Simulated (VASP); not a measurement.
HfN, 2 atoms in the cell. It takes space group I4/mmm (No. 139, tetragonal). The conventional cell has a = 2.846 Å, b = 2.846 Å, c = 5.692 Å, α = 90.00°, β = 90.00°, γ = 90.00°. Within 2.7 Å of Hf (site symmetry 4/mmm) lie 4 N at 2.01 Å. N (site symmetry 4/mmm) has 4 Hf at 2.01 Å within 2.7 Å.  This cell differs from its parent crystal: ratio of the length along z to the lengths across it x 1.414, volume and fractional coordinates fixed.

* Program: VASP 6.6.1
* Task: single point
* Functional: PBE
* Potentials or basis: VASP PAW PBE potentials, release 64 (Hf_pv, N)
* Cutoff: 520 eV
* k mesh: 20 × 20 × 20
* Occupations: gaussian, width 0.1 eV
* Spin: no spin polarisation
* Dipole correction: no
* Further INCAR settings: ALGO = Normal; EDIFF = 1e-07; NBANDS = 14

Potentials or basis: VASP PAW PBE potentials, release 64 (Hf_pv, N).

Run with:

```console
$ cat potpaw_PBE.64/Hf_pv/POTCAR potpaw_PBE.64/N/POTCAR > POTCAR
$ mpirun -np 1 vasp_std > vasp.out
```

Hardware: 1 thread of Intel(R) Xeon(R) Platinum 8259CL CPU @ 2.50GHz (Skylake/Cascade Lake), with other jobs on the host.

How long does it take, and how much memory?

Run time: 3.3 min on 1 thread of Intel(R) Xeon(R) Platinum 8259CL CPU @ 2.50GHz (Skylake/Cascade Lake), with other jobs on the host, peak memory 0.34 GiB. Counts: scf iterations 13, k points 641.
